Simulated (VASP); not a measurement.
MoS2, 3 atoms in the cell. The cell holds a slab with vacuum, 3 atoms: a = 3.169 Å, b = 3.169 Å, c = 18.130 Å, α = 90.00°, β = 90.00°, γ = 120.00°. 

| Item | Value |
| --- | --- |
| Program | VASP 6.6.1 |
| Task | single point |
| Functional | PBEsol |
| Potentials or basis | VASP PAW PBE potentials, release 64 (Mo_sv, S) |
| Cutoff | 400 eV |
| k mesh | 12 × 12 × 1 |
| Occupations | fermi-dirac, width 0.02 eV |
| Spin | no spin polarisation |
| Dipole correction | no |
| Further INCAR settings | ALGO = Normal; EDIFF = 1e-06; NBANDS = 20; NELMDL = -8 |

Potentials or basis: VASP PAW PBE potentials, release 64 (Mo_sv, S).

Run with:

```sh
$ cat potpaw_PBE.64/Mo_sv/POTCAR potpaw_PBE.64/S/POTCAR > POTCAR
$ mpirun -np 1 vasp_std > vasp.out
```

Hardware: 1 thread of Intel Xeon 8481C (shared host).

Question: How long does it take, and how much memory?

Answer: It took 81 s on 1 thread of Intel Xeon 8481C (shared host), peak memory 0.24 GiB. Counts: scf iterations 26, k points 19.
